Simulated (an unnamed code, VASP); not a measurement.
One calculation of MoS2, two programs

```
CELL_PARAMETERS angstrom
3.14139 0.00000 0.00000
-1.57069 2.72052 0.00000
0.25170 0.00000 12.58509
ATOMIC_POSITIONS crystal
Mo 0.66760 0.33520 0.25000
Mo 0.33240 0.66480 0.75000
S 0.67540 0.33150 0.62612
S 0.32460 0.66850 0.37388
S 0.65610 0.33150 0.87388
S 0.34390 0.66850 0.12612
```

Change from the starting cell: shear of c along a, cell held, atoms relaxed: +2.0 %.

Alike in both runs: functional PBEsol; k mesh 12 × 12 × 2; occupations gaussian, width 0.02 eV; no spin polarisation.

The unnamed code relaxed the structure, and its values are those at the end. VASP's run is a single point on that final structure, the one shown.

|  | VASP | unnamed code |
| --- | --- | --- |
| version | VASP 6.6.1 | unnamed code |
| potentials or method | VASP PAW PBE potentials, release 64 (Mo_sv, S) | scalar-relativistic, plane waves, PAW |
| plane-wave cutoff (eV) | 520 | 420 |
| valence electrons in the cell | 52 | 52 |

VASP gave:

```
gap on the k mesh at the Fermi level (eV) : 1.00
least direct gap on the mesh (eV)         : 1.75
pressure (GPa)                            : 0.0
```

**Question.** Which values does the unnamed code return?

**Answer.** gap on the k mesh at the Fermi level (eV): 0.98; least direct gap on the mesh (eV): 1.74; pressure (GPa): 0.0.

VASP's potentials were made for PBE, not for PBEsol. The unnamed code's warnings: stress scf threshold loose.

Time and hardware:

|  | unnamed code | VASP |
| --- | --- | --- |
| wall time | 51 s | not given |
| run on | 1 thread | 1 core |
| processor | virtual AMD Turin (Zen 5) | Intel Xeon 8259CL |
| launch command | `dft run input.yaml --threads 1 --pin off --max-ram 2560MiB --backend cpu --events-out ev --progress --plain --runs-dir out` | `mpirun -np 1 vasp_std > vasp.out` |

Each run was timed once on a host shared with other jobs, which can slow it. The unnamed code's time covers its whole relaxation, of 4 steps. The unnamed code was a development build. These times show the scale of the cost.
